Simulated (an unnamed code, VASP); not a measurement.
**TiAl3 in VASP and in the unnamed code**

```xyz
4
Lattice="3.8891 0.0000 0.0000 0.0000 3.8891 0.0000 0.0000 0.0000 3.8891" Properties=species:S:1:pos:R:3 pbc="T T T"
Ti    0.0000    0.0000    0.0000
Al    1.9446    1.9446    0.0000
Al    1.9446    0.0000    1.9446
Al    0.0000    1.9446    1.9446
```

Change from the starting cell: strain -0.015 along x and y, -0.015 along z, atoms carried along.

Alike in both runs: task single point; functional PBEsol; k mesh 12 × 12 × 12; occupations gaussian, width 0.15 eV; no spin polarisation.

```csv
,VASP,unnamed code
version,VASP 6.6.1,unnamed code
potentials or method,"VASP PAW PBE potentials, release 64 (Ti_sv, Al)","scalar-relativistic, plane waves, PAW"
plane-wave cutoff (eV),520,420
valence electrons in the cell,21,21
```

VASP gave:

| Quantity | Value |
| --- | --- |
| gap on the k mesh at the Fermi level (eV) | none |
| pressure (GPa) | 5.7 |

Estimate the unnamed code's values.

gap on the k mesh at the Fermi level (eV): none; pressure (GPa): 5.6.

VASP's potentials were made for PBE, not for PBEsol. A gap of «none» marks a metal or a gap that the smearing closes. With one functional, cell and mesh, what is left measures potentials, basis and numerics.

Time and hardware:

- unnamed code: 1.8 s of wall time on 2 threads of an Arm Neoverse V2, started by `dft run input.yaml --threads 2 --pin off --max-ram 5120MiB --backend cpu --events-out ev --progress --plain --runs-dir out`.

Each run was timed once on a shared host, so it is rough. A time includes anything else that the run computed. The unnamed code was a development build. These times show the scale of the cost.
